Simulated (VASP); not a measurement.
Here is a VASP 6.6.1 calculation.

The input INCAR:

```
SYSTEM = MgO
PREC = Accurate
ENCUT = 520
EDIFF = 1E-6
ISMEAR = 0
SIGMA = 0.05
LREAL = .FALSE.
LASPH = .TRUE.
NELM = 120
ALGO = Normal
ISIF = 2
LWAVE = .FALSE.
LCHARG = .TRUE.
LDIPOL = .TRUE.
IDIPOL = 3
DIPOL = 0.5 0.5 0.383
GGA = PE
IVDW = 12
LELF = .TRUE.
LVHAR = .TRUE.
LVACPOTAV = .TRUE.
NBANDS = 16
GGA_COMPAT = .FALSE.
NELMDL = -8
```

KPOINTS

```
regular mesh
0
G
  9 9 1
  0 0 0
```

File POSCAR:

```
MgO
1.0
    3.2945170974      0.0000000000      0.0000000000
   -1.6472585487      2.8531354995      0.0000000000
    0.0000000000      0.0000000000     17.5000000000
Mg O
2 2
Direct
    0.3333333333      0.6666666667      0.2571428571
    0.6666666667      1.3333333333      0.5085714286
    0.6666666667      0.3333333333      0.2571428571
    1.0000000000      1.0000000000      0.5085714286
```

Potentials or basis: VASP PAW PBE potentials, release 64 (Mg, O).

Launch:

```bash
$ cat potpaw_PBE.64/Mg/POTCAR potpaw_PBE.64/O/POTCAR > POTCAR
$ mpirun -np 1 vasp_std > vasp.out
```

Q: Predict the dispersion energy per atom.

A: -0.101 eV.

Q: What does it give for the largest force?

A: 0.087 eV/Å.

Q: What does it give for the band gap on the k mesh?

A: 3.02 eV, indirect (least direct gap 3.34 eV).

Forces in eV/Å, atoms in the order of the input:
```
Mg   0.000  0.000  0.080
Mg   0.000  0.000 -0.087
O    0.000  0.000  0.009
O    0.000  0.000 -0.003
```

Cost: the PBE+D3(BJ) single point behind this (4 atoms in its input) took 68 s (wall time) on one MPI rank of AMD EPYC 7R43 (Zen 3). The host was shared, so the time is rough.
